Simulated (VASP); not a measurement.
A run of VASP 6.6.1:

The input INCAR:

```
  PREC = Accurate
  ENCUT = 500
  EDIFF = 1E-6
  ISMEAR = 0
  SIGMA = 0.1
  LREAL = False
  LASPH = True
  NELM = 120
  ALGO = Normal
  ISIF = 2
  LWAVE = False
  LCHARG = False
  GGA = CA
  NBANDS = 12
  GGA_COMPAT = False
```

The input KPOINTS:

```
Automatic mesh
0
Gamma
  18 18 18
```

File POSCAR:

```
Nb
1.0
    0.0000000000      2.0696876838      2.0696876838
    2.0696876838      0.0000000000      2.0696876838
    2.0696876838      2.0696876838      0.0000000000
Nb
1
Direct
    0.0000000000      0.0000000000      0.0000000000
```

Potentials or basis: VASP PAW LDA potentials, release 64 (Nb_sv).

Command:

```bash
$ cat potpaw_LDA.64/Nb_sv/POTCAR > POTCAR
$ mpirun -np 1 vasp_std > vasp.out
```

Hardware: 1 thread of Intel(R) Xeon(R) Processor (Emerald Rapids), with other jobs on the host.

**Question.** Estimate the wall time of this run.

**Answer.** Wall time 24 s on 1 thread of Intel(R) Xeon(R) Processor (Emerald Rapids), with other jobs on the host, peak memory 0.16 GiB. Counts: scf iterations 12, k points 195.
